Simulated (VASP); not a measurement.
# Si (Fd-3m) in VASP: single point with LDA

Aim: the single point of Si with LDA.

Everything below comes from runs of VASP 6.6.1. Logs are shortened: lines on timing, memory, paths and dates and some standing lists are left out, and cuts for length are marked.

**1. The cell of the first run**

It takes space group Fd-3m (No. 227, cubic). Conventional cell: a = 5.402 Å, b = 5.402 Å, c = 5.402 Å, α = 90.00°, β = 90.00°, γ = 90.00°. Si (site symmetry -43m) has 4 Si at 2.34 Å within 3.1 Å.

**2. Single point, LDA, collinear spin, zero start**

INCAR reads:

```
SYSTEM = Si
PREC = Accurate
ENCUT = 500
EDIFF = 1E-6
ISMEAR = -1
SIGMA = 0.02
LREAL = .False.
LASPH = .True.
NELM = 200
ALGO = Normal
ISIF = 2
LWAVE = .False.
LCHARG = .False.
ISPIN = 2
MAGMOM = 0 0
LORBIT = 11
GGA = CA
NBANDS = 15
GGA_COMPAT = .False.
```

KPOINTS reads:

```
Automatic mesh
0
Gamma
  12 12 12
  0 0 0
```

POSCAR reads:

```
Si
1.0
    0.0000000000      2.7009711436      2.7009711436
    2.7009711436      0.0000000000      2.7009711436
    2.7009711436      2.7009711436      0.0000000000
Si
2
Direct
    0.7500000000      0.7500000000      0.7500000000
    0.5000000000      0.5000000000      0.5000000000
```

Potentials or basis: VASP PAW LDA potentials, release 64 (Si).

On the command line:

```bash
$ cat potpaw_LDA.64/Si/POTCAR > POTCAR
$ mpirun -np 1 vasp_std > vasp.out
```

OUTCAR:

```text
SYSTEM = Si
   PREC = Accurate
   ENCUT = 500
   EDIFF = 1E-6
   ISMEAR = -1
   LREAL = .False.
   LASPH = .True.
   NELM = 200
   ISIF = 2
   ISPIN = 2
   LORBIT = 11
   GGA = CA

 ion  position               nearest neighbor table
   1  0.750  0.750  0.750-   2 2.34   2 2.34   2 2.34   2 2.34
   2  0.500  0.500  0.500-   1 2.34   1 2.34   1 2.34   1 2.34

  LATTYP: Found a face centered cubic cell.
 ALAT       =     5.4019422872

  Lattice vectors:

 A1 = (   0.0000000000,   2.7009711436,   2.7009711436)
 A2 = (   2.7009711436,   0.0000000000,   2.7009711436)
 A3 = (   2.7009711436,   2.7009711436,   0.0000000000)

Analysis of symmetry for initial positions (statically):
=====================================================================
 Subroutine PRICEL returns:
 Original cell was already a primitive cell.

 Routine SETGRP: Setting up the symmetry group for a
 face centered cubic supercell.

 Subroutine GETGRP returns: Found 48 space group operations
 (whereof 24 operations were pure point group operations)
 out of a pool of 48 trial point group operations.

The static configuration has the point symmetry T_d .
 The point group associated with its full space group is O_h .

Analysis of symmetry for dynamics (positions and initial velocities):
=====================================================================
 Subroutine PRICEL returns:
 Original cell was already a primitive cell.

 Routine SETGRP: Setting up the symmetry group for a
 face centered cubic supercell.

 Subroutine GETGRP returns: Found 48 space group operations
 (whereof 24 operations were pure point group operations)
 out of a pool of 48 trial point group operations.

The dynamic configuration has the point symmetry T_d .
 The point group associated with its full space group is O_h .

Analysis of structural, dynamic, and magnetic symmetry:
=====================================================================
 Subroutine PRICEL returns:
 Original cell was already a primitive cell.

 Routine SETGRP: Setting up the symmetry group for a
 face centered cubic supercell.

 Subroutine GETGRP returns: Found 48 space group operations
 (whereof 24 operations were pure point group operations)
 out of a pool of 48 trial point group operations.

The overall configuration has the point symmetry T_d .
 The point group associated with its full space group is O_h .

 Subroutine INISYM returns: Found 48 space group operations
 (whereof 24 operations are pure point group operations),
 and found     1 'primitive' translations

----------------------------------------------------------------------------------------

                                     Primitive cell

  volume of cell :      39.4085

  direct lattice vectors                    reciprocal lattice vectors
     0.000000000  2.700971144  2.700971144    -0.185118601  0.185118601  0.185118601
     2.700971144  0.000000000  2.700971144     0.185118601 -0.185118601  0.185118601
     2.700971144  2.700971144  0.000000000     0.185118601  0.185118601 -0.185118601

  length of vectors
     3.819750023  3.819750023  3.819750023     0.320634823  0.320634823  0.320634823

  position of ions in fractional coordinates (direct lattice)
     0.750000000  0.750000000  0.750000000
     0.500000000  0.500000000  0.500000000

  ion indices of the primitive-cell ions
   primitive index   ion index
                 1           1
                 2           2

----------------------------------------------------------------------------------------

 KPOINTS: Automatic mesh

Automatic generation of k-mesh.
 Grid dimensions read from file:
 generate k-points for:   12   12   12

 Generating k-lattice:

  Cartesian coordinates                     Fractional coordinates (reciprocal lattice)
    -0.015426550  0.015426550  0.015426550     0.083333333  0.000000000  0.000000000
     0.015426550 -0.015426550  0.015426550     0.000000000  0.083333333  0.000000000
     0.015426550  0.015426550 -0.015426550     0.000000000  0.000000000  0.083333333

  Length of vectors
     0.026719569  0.026719569  0.026719569

  Shift w.r.t. Gamma in fractional coordinates (k-lattice)
     0.000000000  0.000000000  0.000000000
[... 35 lines left out ...]
   total plane-waves  NPLWV =  21952
   dimension x,y,z NGX =    28 NGY =   28 NGZ =   28
   dimension x,y,z NGXF=    56 NGYF=   56 NGZF=   56
   ions per type =               2
   NGX,Y,Z   is equivalent  to a cutoff of  12.19, 12.19, 12.19 a.u.
   NGXF,Y,Z  is equivalent  to a cutoff of  24.37, 24.37, 24.37 a.u.
 SYSTEM =  Si
   PREC   = accura    normal or accurate (medium, high low for compatibility)
   ISTART =      0    job   : 0-new  1-cont  2-samecut
   ICHARG =      2    charge: 1-file 2-atom 10-const
   ISPIN  =      2    spin polarized calculation?
   LNONCOLLINEAR =      F non collinear calculations
   LSORBIT =      F    spin-orbit coupling
   LASPH  =      T    aspherical Exc in radial PAW
   ENCUT  =  500.0 eV  36.75 Ry    6.06 a.u.   6.96  6.96  6.96*2*pi/ulx,y,z
   NELM   =    200;   NELMIN=  2; NELMDL= -5     # of ELM steps
   EDIFF  = 0.1E-05   stopping-criterion for ELM
   LREAL  =      F    real-space projection
   EDIFFG = 0.1E-04   stopping-criterion for IOM
   NSW    =      0    number of steps for IOM
   IBRION =     -1    ionic relax: 0-MD 1-quasi-New 2-CG
   NFREE  =      0    steps in history (QN), initial steepest desc. (CG)
   ISIF   =      2    stress and relaxation
   ISYM   =      2    0-nonsym 1-usesym 2-fastsym
   POTIM  = 0.5000    time-step for ionic-motion
   TEBEG  =    0.0;   TEEND  =   0.0 temperature during run
   PSTRESS=    0.0 pullay stress
   NELECT =       8.0000    total number of electrons
   NUPDOWN=      -1.0000    fix difference up-down
   EMIN   =  10.00;   EMAX   =-10.00  energy-range for DOS
   EFERMI =   0.00;   METHOD = LEGACY
   ISMEAR =    -1;   SIGMA  =   0.02  broadening in eV -4-tet -1-fermi 0-gaus
   EFERMI_NEDOS =   21; number of points for ismear=-14 and -15
   IALGO  =     38    algorithm
   IMIX   =      4    mixing-type and parameters
     AMIX     =   0.40;   BMIX     =  1.00
     AMIX_MAG =   1.60;   BMIX_MAG =  1.00
  volume/ion in A,a.u.               =      19.70       132.97
  Fermi-wavevector in a.u.,A,eV,Ry     =   0.962147  1.818195 12.595285  0.925727
  Thomas-Fermi vector in A             =   2.091581
   LORBIT       =     11    0 simple, 1 ext, 2 COOP (PROOUT), +10 PAW based schemes
   GGA     = CA    functional components
   LHFCALC =     F    Hartree Fock is set to
   AEXX    =    0.0000 exact exchange contribution
   IVDW    =     0    specifies the selected vdW correction
   LEPSILON=     F    determine dielectric tensor
   LRPA    =     F    only Hartree local field effects (RPA)
 spin polarized calculation
  energy-cutoff  :      500.00
  volume of cell :       39.41
 maximum number of plane-waves:      1018
   NGX = 13   NGY = 13   NGZ = 13

 number of electron       8.0000001 magnetization      -0.0000000

 number of electron       8.0000001 magnetization       0.0000000

 Free energy of the ion-electron system (eV)
  ---------------------------------------------------
  ext. energy  EPLUGINS =         0.00000000
  ---------------------------------------------------
  free energy    TOTEN  =       -11.91970220 eV

  energy without entropy =      -11.91970216  energy(sigma->0) =      -11.91970218

 E-fermi :   6.1474     XC(G=0):  -9.6658

 val. band max:        5.9332005117   @ k =   0.0000   0.0000   0.0000
 cond. band min:       6.3752253701   @ k =   0.4167   0.4167   0.0000
 fundamental gap:      0.4420248584
 Fermi energy:         6.1474027204

 spin component 1

 k-point     1 :       0.0000    0.0000    0.0000
  band No.  band energies     occupation
      1      -6.1334      1.00000
      2       5.9332      0.99998
      3       5.9332      0.99998
      4       5.9332      0.99998
      5       8.4642      0.00000
      6       8.4642      0.00000
      7       8.4642      0.00000
      8       9.3255      0.00000
      9      13.6693      0.00000
     10      13.6693      0.00000
     11      13.6788      0.00000
     12      17.0963      0.00000
     13      17.0963      0.00000
     14      17.0963      0.00000
[... 403 lines left out ...]
      4       4.3205      1.00000
      5       8.0416      0.00000
      6       9.9521      0.00000
      7      10.2904      0.00000
      8      13.8668      0.00000
      9      14.4242      0.00000
     10      14.7072      0.00000
     11      17.0302      0.00000
     12      19.4977      0.00000
     13      20.0476      0.00000
     14      20.5581      0.00000
     15      23.6878      0.00000

 [... further k-points ...]

 spin component 2

 k-point     1 :       0.0000    0.0000    0.0000
  band No.  band energies     occupation
      1      -6.1334      1.00000
      2       5.9332      0.99998
      3       5.9332      0.99998
      4       5.9332      0.99998
      5       8.4642      0.00000
      6       8.4642      0.00000
      7       8.4642      0.00000
      8       9.3255      0.00000
      9      13.6693      0.00000
     10      13.6693      0.00000
     11      13.6788      0.00000
     12      17.0963      0.00000
     13      17.0963      0.00000
     14      17.0963      0.00000
[... 403 lines left out ...]
      4       4.3205      1.00000
      5       8.0416      0.00000
      6       9.9521      0.00000
      7      10.2904      0.00000
      8      13.8668      0.00000
      9      14.4242      0.00000
     10      14.7072      0.00000
     11      17.0302      0.00000
     12      19.4977      0.00000
     13      20.0476      0.00000
     14      20.5581      0.00000
     15      23.6878      0.00000

 [... further k-points ...]
[... 5 lines left out ...]
  --------------------------------------------------------------------------------------
  -------------------------------------------------------------------------------------
  Total        0.0116012      0.0116012      0.0116012      0.0000000     -0.0000000     -0.0000000
  in kB        0.4716549      0.4716549      0.4716549      0.0000000     -0.0000000     -0.0000000
  external PRESSURE =       0.4716549 kB  Pullay stress =       0.0000000 kB

 VOLUME and BASIS-vectors are now :
 -----------------------------------------------------------------------------
  energy-cutoff  :      500.00
  volume of cell :       39.41
      direct lattice vectors                 reciprocal lattice vectors
     0.000000000  2.700971144  2.700971144    -0.185118601  0.185118601  0.185118601
     2.700971144  0.000000000  2.700971144     0.185118601 -0.185118601  0.185118601
     2.700971144  2.700971144  0.000000000     0.185118601  0.185118601 -0.185118601

 POSITION                                       TOTAL-FORCE (eV/Angst)
 -----------------------------------------------------------------------------------
      4.05146      4.05146      4.05146         0.000000      0.000000      0.000000
      2.70097      2.70097      2.70097        -0.000000     -0.000000     -0.000000
 -----------------------------------------------------------------------------------
    total drift:                                0.000000      0.000000     -0.000000

  FREE ENERGIE OF THE ION-ELECTRON SYSTEM (eV)
  ---------------------------------------------------
  free  energy   TOTEN  =       -11.9197021972 eV

  energy  without entropy=      -11.9197021592  energy(sigma->0) =      -11.91970218

 total charge

# of ion       s       p       d       tot
------------------------------------------
    1        0.759   0.957   0.000   1.716
    2        0.759   0.957   0.000   1.716
--------------------------------------------------
tot          1.518   1.915   0.000   3.433

 magnetization (x)

# of ion       s       p       d       tot
------------------------------------------
    1        0.000   0.000   0.000   0.000
    2        0.000   0.000   0.000   0.000
--------------------------------------------------
tot          0.000   0.000   0.000   0.000
```

Wall time 37 s (1 thread of Intel Xeon 8481C, shared host); peak memory 0.18 GiB.

What came out:

| Item | Value |
| --- | --- |
| Free energy | -11.9197 eV |
| Pressure | 0.0 GPa |
| Band gap on the k mesh | 0.44 eV (least direct gap 2.53 eV) |
| Net moment | 0.00 μB per cell |
| Valence electrons inside the program's atomic spheres | Si 1.72 |

A k mesh can miss the band edges.
